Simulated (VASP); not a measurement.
# Hg in VASP: notebook

Runs on Hg. Level: PBE. Tasks: single point, relaxation of cell and atoms.

All numbers are computed with VASP 6.6.1; they aren't measurements. Logs are shortened: lines on timing, memory, paths and dates and some standing lists are left out, and cuts for length are marked.

## (1) The cell of the first run

Symmetry: Im-3m, No. 229, cubic system. The conventional cell has a = 3.892 Å, b = 3.892 Å, c = 3.892 Å, α = 90.00°, β = 90.00°, γ = 90.00°. Within 4.4 Å of Hg (site symmetry m-3m) lie 14 Hg at 3.37 to 3.89 Å.

## (2) Single point, PBE

Contents of INCAR:

```
PREC = Accurate ; ENCUT = 520
EDIFF = 1E-7 ; ISMEAR = -1
SIGMA = 0.05 ; LREAL = False
LASPH = True ; NELM = 60
ALGO = Normal ; ISIF = 2
LWAVE = False ; LCHARG = False
GGA = PE ; NBANDS = 12
```

Contents of KPOINTS:

```
Automatic mesh
0
Gamma
  16 16 16
```

Contents of POSCAR:

```
Hg
1.0
   -1.9458560311      1.9458560311      1.9458560311
    1.9458560311     -1.9458560311      1.9458560311
    1.9458560311      1.9458560311     -1.9458560311
Hg
1
Direct
    0.0000000000      0.0000000000      0.0000000000
```

Potentials or basis: VASP PAW PBE potentials, release 64 (Hg).

Run with:

```bash
> cat potpaw_PBE.64/Hg/POTCAR > POTCAR
> mpirun -np 1 vasp_std > vasp.out
```

OUTCAR:

```text
PREC = Accurate
   ENCUT = 520
   EDIFF = 1E-7
   ISMEAR = -1
   LREAL = False
   LASPH = True
   NELM = 60
   ISIF = 2
   GGA = PE

 ion  position               nearest neighbor table
   1  0.000  0.000  0.000-

  LATTYP: Found a body centered cubic cell.
 ALAT       =     3.8917120622

  Lattice vectors:

 A1 = (  -1.9458560311,   1.9458560311,   1.9458560311)
 A2 = (   1.9458560311,  -1.9458560311,   1.9458560311)
 A3 = (   1.9458560311,   1.9458560311,  -1.9458560311)

Analysis of symmetry for initial positions (statically):
=====================================================================
 Subroutine PRICEL returns:
 Original cell was already a primitive cell.

 Routine SETGRP: Setting up the symmetry group for a
 body centered cubic supercell.

 Subroutine GETGRP returns: Found 48 space group operations
 (whereof 48 operations were pure point group operations)
 out of a pool of 48 trial point group operations.

The static configuration has the point symmetry O_h .

Analysis of symmetry for dynamics (positions and initial velocities):
=====================================================================
 Subroutine PRICEL returns:
 Original cell was already a primitive cell.

 Routine SETGRP: Setting up the symmetry group for a
 body centered cubic supercell.

 Subroutine GETGRP returns: Found 48 space group operations
 (whereof 48 operations were pure point group operations)
 out of a pool of 48 trial point group operations.

The dynamic configuration has the point symmetry O_h .

 Subroutine INISYM returns: Found 48 space group operations
 (whereof 48 operations are pure point group operations),
 and found     1 'primitive' translations

----------------------------------------------------------------------------------------

                                     Primitive cell

  volume of cell :      29.4708

  direct lattice vectors                    reciprocal lattice vectors
    -1.945856031  1.945856031  1.945856031     0.000000000  0.256956317  0.256956317
     1.945856031 -1.945856031  1.945856031     0.256956317  0.000000000  0.256956317
     1.945856031  1.945856031 -1.945856031     0.256956317  0.256956317  0.000000000

  length of vectors
     3.370321510  3.370321510  3.370321510     0.363391109  0.363391109  0.363391109

  position of ions in fractional coordinates (direct lattice)
     0.000000000  0.000000000  0.000000000

  ion indices of the primitive-cell ions
   primitive index   ion index
                 1           1

----------------------------------------------------------------------------------------

 KPOINTS: Automatic mesh

Automatic generation of k-mesh.
 Grid dimensions read from file:
 generate k-points for:   16   16   16

 Generating k-lattice:

  Cartesian coordinates                     Fractional coordinates (reciprocal lattice)
     0.000000000  0.016059770  0.016059770     0.062500000  0.000000000  0.000000000
     0.016059770  0.000000000  0.016059770     0.000000000  0.062500000  0.000000000
     0.016059770  0.016059770  0.000000000     0.000000000  0.000000000  0.062500000

  Length of vectors
     0.022711944  0.022711944  0.022711944

  Shift w.r.t. Gamma in fractional coordinates (k-lattice)
     0.000000000  0.000000000  0.000000000

 Subroutine IBZKPT returns following result:
 ===========================================

 Found    145 irreducible k-points:

 Following reciprocal coordinates:
            Coordinates               Weight
  0.000000  0.000000  0.000000      1.000000
  0.062500  0.000000  0.000000     12.000000
  0.125000  0.000000  0.000000     12.000000
  0.187500  0.000000  0.000000     12.000000
  0.250000  0.000000  0.000000     12.000000
  0.312500  0.000000  0.000000     12.000000
[... 16 lines left out ...]
  0.187500  0.187500  0.000000     24.000000
  0.250000  0.187500  0.000000     48.000000
 [... further k-points ...]
   k-points           NKPTS =    145   k-points in BZ     NKDIM =    145   number of bands    NBANDS=     12
   number of dos      NEDOS =    301   number of ions     NIONS =      1
   total plane-waves  NPLWV =  21952
   dimension x,y,z NGX =    28 NGY =   28 NGZ =   28
   dimension x,y,z NGXF=    56 NGYF=   56 NGZF=   56
   ions per type =               1
   NGX,Y,Z   is equivalent  to a cutoff of  13.81, 13.81, 13.81 a.u.
   NGXF,Y,Z  is equivalent  to a cutoff of  27.62, 27.62, 27.62 a.u.
 SYSTEM =  unknown system
   PREC   = accura    normal or accurate (medium, high low for compatibility)
   ISTART =      0    job   : 0-new  1-cont  2-samecut
   ICHARG =      2    charge: 1-file 2-atom 10-const
   ISPIN  =      1    spin polarized calculation?
   LNONCOLLINEAR =      F non collinear calculations
   LSORBIT =      F    spin-orbit coupling
   LASPH  =      T    aspherical Exc in radial PAW
   ENCUT  =  520.0 eV  38.22 Ry    6.18 a.u.   6.27  6.27  6.27*2*pi/ulx,y,z
   NELM   =     60;   NELMIN=  2; NELMDL= -5     # of ELM steps
   EDIFF  = 0.1E-06   stopping-criterion for ELM
   LREAL  =      F    real-space projection
   EDIFFG = 0.1E-05   stopping-criterion for IOM
   NSW    =      0    number of steps for IOM
   IBRION =     -1    ionic relax: 0-MD 1-quasi-New 2-CG
   NFREE  =      0    steps in history (QN), initial steepest desc. (CG)
   ISIF   =      2    stress and relaxation
   ISYM   =      2    0-nonsym 1-usesym 2-fastsym
   POTIM  = 0.5000    time-step for ionic-motion
   TEBEG  =    0.0;   TEEND  =   0.0 temperature during run
   PSTRESS=    0.0 pullay stress
   NELECT =      12.0000    total number of electrons
   NUPDOWN=      -1.0000    fix difference up-down
   EMIN   =  10.00;   EMAX   =-10.00  energy-range for DOS
   EFERMI =   0.00;   METHOD = LEGACY
   ISMEAR =    -1;   SIGMA  =   0.05  broadening in eV -4-tet -1-fermi 0-gaus
   EFERMI_NEDOS =   21; number of points for ismear=-14 and -15
   IALGO  =     38    algorithm
   IMIX   =      4    mixing-type and parameters
     AMIX     =   0.40;   BMIX     =  1.00
     AMIX_MAG =   1.60;   BMIX_MAG =  1.00
  volume/ion in A,a.u.               =      29.47       198.88
  Fermi-wavevector in a.u.,A,eV,Ry     =   1.213402  2.292996 20.032447  1.472343
  Thomas-Fermi vector in A             =   2.348855
   LORBIT       =      0    0 simple, 1 ext, 2 COOP (PROOUT), +10 PAW based schemes
   GGA     = PE    functional components
   LHFCALC =     F    Hartree Fock is set to
   AEXX    =    0.0000 exact exchange contribution
   IVDW    =     0    specifies the selected vdW correction
   LEPSILON=     F    determine dielectric tensor
   LRPA    =     F    only Hartree local field effects (RPA)
 non-spin polarized calculation
  energy-cutoff  :      520.00
  volume of cell :       29.47
 maximum number of plane-waves:       811
 NGX is ok and might be reduce to    28
   NGX = 13   NGY = 13   NGZ = 13

 number of electron      11.9999998 magnetization

 Free energy of the ion-electron system (eV)
  ---------------------------------------------------
  ext. energy  EPLUGINS =         0.00000000
  ---------------------------------------------------
  free energy    TOTEN  =        -0.18076086 eV

  energy without entropy =       -0.17856284  energy(sigma->0) =       -0.17966185

 E-fermi :   1.1350     XC(G=0):  -9.6613

 val. band max:        1.0937975450   @ k =   0.4375   0.1250  -0.0000
 cond. band min:       1.1413041288   @ k =   0.4375   0.0625   0.0000
 fundamental gap:      0.0475065838
 Fermi energy:         1.1350397286

 k-point     1 :       0.0000    0.0000    0.0000
  band No.  band energies     occupation
      1      -6.2136      2.00000
      2      -5.2894      2.00000
      3      -5.2894      2.00000
      4      -5.2894      2.00000
      5      -4.7133      2.00000
      6      -4.7133      2.00000
      7      14.6816      0.00000
      8      14.6816      0.00000
      9      14.6816      0.00000
     10      15.6253      0.00000
     11      15.6253      0.00000
     12      15.6253      0.00000

 k-point     2 :       0.0625    0.0000    0.0000
  band No.  band energies     occupation
      1      -6.1265      2.00000
      2      -5.3004      2.00000
      3      -5.2827      2.00000
      4      -5.2560      2.00000
      5      -4.7251      2.00000
      6      -4.7130      2.00000
      7      13.6686      0.00000
      8      14.3302      0.00000
      9      14.4136      0.00000
     10      15.3247      0.00000
     11      15.5777      0.00000
     12      15.6117      0.00000

 k-point     3 :       0.1250    0.0000    0.0000
  band No.  band energies     occupation
      1      -5.8869      2.00000
      2      -5.3318      2.00000
      3      -5.2459      2.00000
      4      -5.1596      2.00000
      5      -4.7531      2.00000
      6      -4.7119      2.00000
      7      11.6308      0.00000
      8      13.5023      0.00000
      9      13.6953      0.00000
     10      14.9216      0.00000
     11      15.4578      0.00000
     12      15.8375      0.00000
[... 286 lines left out ...]
 k-point    23 :       0.1875    0.1875    0.0000
  band No.  band energies     occupation
      1      -5.5279      2.00000
      2      -5.3173      2.00000
      3      -4.9951      2.00000
      4      -4.8253      2.00000
      5      -4.6733      2.00000
      6      -3.3643      2.00000
      7       5.9713      0.00000
      8       8.1536      0.00000
      9      11.0479      0.00000
     10      15.6292      0.00000
     11      16.0564      0.00000
     12      18.4246      0.00000

 k-point    24 :       0.2500    0.1875    0.0000
  band No.  band energies     occupation
      1      -5.5605      2.00000
      2      -5.3453      2.00000
      3      -4.8997      2.00000
      4      -4.8034      2.00000
      5      -4.6320      2.00000
      6      -2.4815      2.00000
      7       4.5290      0.00000
      8       7.1656      0.00000
      9      10.5852      0.00000
     10      15.5551      0.00000
     11      16.5600      0.00000
     12      18.8520      0.00000

 [... further k-points ...]
[... 5 lines left out ...]
  --------------------------------------------------------------------------------------
  -------------------------------------------------------------------------------------
  Total        0.0194514      0.0194514      0.0194514      0.0000000      0.0000000      0.0000000
  in kB        1.0574722      1.0574722      1.0574722      0.0000000      0.0000000      0.0000000
  external PRESSURE =       1.0574722 kB  Pullay stress =       0.0000000 kB

 VOLUME and BASIS-vectors are now :
 -----------------------------------------------------------------------------
  energy-cutoff  :      520.00
  volume of cell :       29.47
      direct lattice vectors                 reciprocal lattice vectors
    -1.945856031  1.945856031  1.945856031     0.000000000  0.256956317  0.256956317
     1.945856031 -1.945856031  1.945856031     0.256956317  0.000000000  0.256956317
     1.945856031  1.945856031 -1.945856031     0.256956317  0.256956317  0.000000000

 POSITION                                       TOTAL-FORCE (eV/Angst)
 -----------------------------------------------------------------------------------
      0.00000      0.00000      0.00000         0.000000      0.000000     -0.000000
 -----------------------------------------------------------------------------------
    total drift:                               -0.000000     -0.000000     -0.000000

  FREE ENERGIE OF THE ION-ELECTRON SYSTEM (eV)
  ---------------------------------------------------
  free  energy   TOTEN  =        -0.1807608574 eV

  energy  without entropy=       -0.1785628376  energy(sigma->0) =       -0.17966185
```

Run time: 17 s. Hardware: 1 thread of Intel Xeon 6975P-C (Granite Rapids), shared host; peak memory 0.18 GiB.

What came out:

```
Free energy            : -0.1808 eV
Pressure               : 0.1 GPa
Band gap on the k mesh : zero (band 6 reaches 2.90 eV, above the bottom of band 7 at 0.67 eV)
```

Caveat: spin-orbit coupling is left out, which moves the levels of the heavy elements.

## (3) Relaxation of cell and atoms, PBE

This run uses another cell than the first one, of 23.49 Å³/atom, 0.797 times its volume.

Contents of INCAR:

```
SYSTEM = Hg
PREC = Accurate ; ENCUT = 600
EDIFF = 1E-7 ; ISMEAR = -1
SIGMA = 0.05 ; LREAL = .False.
LASPH = .True. ; NELM = 100
ALGO = Normal ; ISIF = 3
LWAVE = .False. ; LCHARG = .False.
GGA = PE ; IBRION = 2
NSW = 100 ; EDIFFG = -0.005
```

Contents of KPOINTS:

```
Automatic mesh
0
Gamma
  16 16 16
  0 0 0
```

Contents of POSCAR:

```
Hg
1.0
   -1.8042072221      1.8042072221      1.8042072221
    1.8042072221     -1.8042072221      1.8042072221
    1.8042072221      1.8042072221     -1.8042072221
Hg
1
Direct
    0.0000000000      0.0000000000      0.0000000000
```

Potentials or basis: VASP PAW PBE potentials, release 64 (Hg).

Run with:

```bash
> cat potpaw_PBE.64/Hg/POTCAR > POTCAR
> mpirun -np 1 vasp_std > vasp.out
```

Wall time 61 s (1 thread of Intel Xeon 6975P-C (Granite Rapids), shared host); peak memory 0.2 GiB.

Results (log left out):

```
Free energy                            : -0.1784 eV
Relaxed volume                         : 29.83 Å³/atom
Relaxed cell                           : a = 3.384 Å, b = 3.384 Å, c = 3.384 Å, α = 109.47°, β = 109.47°, γ = 109.47°
Space group after relaxing (to 0.05 Å) : Im-3m (No. 229)
Energy gained by relaxing              : 77.2 meV/atom
Ionic steps                            : 5
Pressure after relaxing                : 0.0 GPa
Band gap on the k mesh                 : zero (band 6 reaches 2.76 eV, above the bottom of band 7 at 0.64 eV)
```

Step by step:
```tsv
step	energy change (eV)	largest force (eV/Å)	pressure (GPa)	volume (Å³)
1	0.0000	0.0000	6.09	23.49
2	-0.0659	0.0000	1.46	26.66
3	-0.0738	0.0000	0.62	27.92
4	-0.0767	0.0000	-0.21	30.55
5	-0.0772	0.0000	0.01	29.83
```

Final structure:
```
Hg
1.0
    -1.95362    1.95362    1.95362
     1.95362   -1.95362    1.95362
     1.95362    1.95362   -1.95362
Hg
1
Direct
  0.00000 0.00000 0.00000
```

Levels at points of the mesh, in eV from the Fermi level:
| k point | band 2 | band 3 | band 4 | band 5 | band 6 | band 7 | band 8 | band 9 | band 10 |
| --- | --- | --- | --- | --- | --- | --- | --- | --- | --- |
| (0.00, 0.00, 0.00) | -6.41 | -6.41 | -6.41 | -5.85 | -5.85 | 13.40 | 13.40 | 13.40 | 14.43 |
| (0.50, 0.00, 0.00) | -6.69 | -5.89 | -5.83 | -5.45 | -1.68 | -0.44 | 8.27 | 9.39 | 12.59 |
| (0.50, 0.50, 0.50) | -6.81 | -5.54 | -5.54 | -5.54 | 1.68 | 3.79 | 3.79 | 3.79 | 9.02 |

Caveat: the volume moved by over 15 % at a fixed basis, so the end points are rough; spin-orbit coupling is left out, which moves the levels of the heavy elements.

(Continued in part 2 of 2.)
